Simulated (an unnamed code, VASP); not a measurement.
**Ba2Y in VASP and in the unnamed code**

Contents of INCAR:

```
PREC = Accurate
ENCUT = 600
EDIFF = 1E-6
ISMEAR = 0
SIGMA = 0.1
LREAL = F
LASPH = T
NELM = 80
ALGO = Fast
ISIF = 3
LWAVE = F
LCHARG = F
GGA = PE
IBRION = 2
NSW = 100
EDIFFG = -0.01
```

Contents of KPOINTS:

```
Automatic mesh
0
Gamma
  10 10 10
```

POSCAR

```
Ba2Y
1.0
    0.0000000000      4.4738021235      4.4738021235
    4.4738021235      0.0000000000      4.4738021235
    4.4738021235      4.4738021235      0.0000000000
Ba Y
2 1
Direct
    0.2500000000      0.2500000000      0.2500000000
    0.7500000000      0.7500000000      0.7500000000
    0.0000000000      0.0000000000      0.0000000000
```

Input for the unnamed code:

```yaml
crystal:
  lattice:
    - [0.0, 4.4738021235, 4.4738021235]
    - [4.4738021235, 0.0, 4.4738021235]
    - [4.4738021235, 4.4738021235, 0.0]
  atoms:
    - { symbol: Ba, position: [0.25, 0.25, 0.25] }
    - { symbol: Ba, position: [0.75, 0.75, 0.75] }
    - { symbol: "Y", position: [0.0, 0.0, 0.0] }
basis:
  ecutwfc: 420
kpoints:
  mp_grid: { grid: [10, 10, 10] }
hamiltonian:
  xc: pbe
scf:
  occupations: { method: gaussian, width: 0.1 }
output:
  forces: true
  stress: true
  eigenvalues: true
relax:
  adjacent_minimum: "off"
  f_tol: 0.01
  max_steps: 80
  cell: { stress_tol: 0.05 }
```

Alike in both runs: task relaxation of cell and atoms; functional PBE; k mesh 10 × 10 × 10; occupations gaussian, width 0.1 eV; no spin polarisation.

|  | VASP | unnamed code |
| --- | --- | --- |
| version | VASP 6.6.1 | unnamed code |
| potentials or method | VASP PAW PBE potentials, release 64 (Ba_sv, Y_sv) | scalar-relativistic, plane waves, PAW |
| plane-wave cutoff (eV) | 600 | 420 |
| valence electrons in the cell | 31 | 31 |

|  | VASP | unnamed code | unnamed code less VASP |
| --- | --- | --- | --- |
| gap on the k mesh at the Fermi level, each at its own relaxed structure (eV) | none | none | - |
| relaxed volume (Å³/atom) | 61.37 | 61.17 | -0.204 |
| relaxed length of the cell vector where the two differ most in proportion (Å) | 6.386 | 6.379 | -0.0071 |

A gap of «none» marks a metal or a gap that the smearing closes.

Neither program's run includes spin-orbit coupling.

How long it took:

|  | VASP | unnamed code |
| --- | --- | --- |
| wall time | not given | 20 s |
| run on | 1 core | 1 thread |
| processor | virtual AMD Turin | Intel Xeon 6975P-C (Granite Rapids) |
| launch command | `mpirun -np 1 vasp_std > vasp.out` | `dft run input.yaml --threads 1 --pin off --max-ram 2560MiB --backend cpu --events-out ev --progress --plain --runs-dir out` |

Each run was timed once on a shared host, so it is rough. The unnamed code's time covers its whole relaxation, of 4 steps. The unnamed code was a development build.
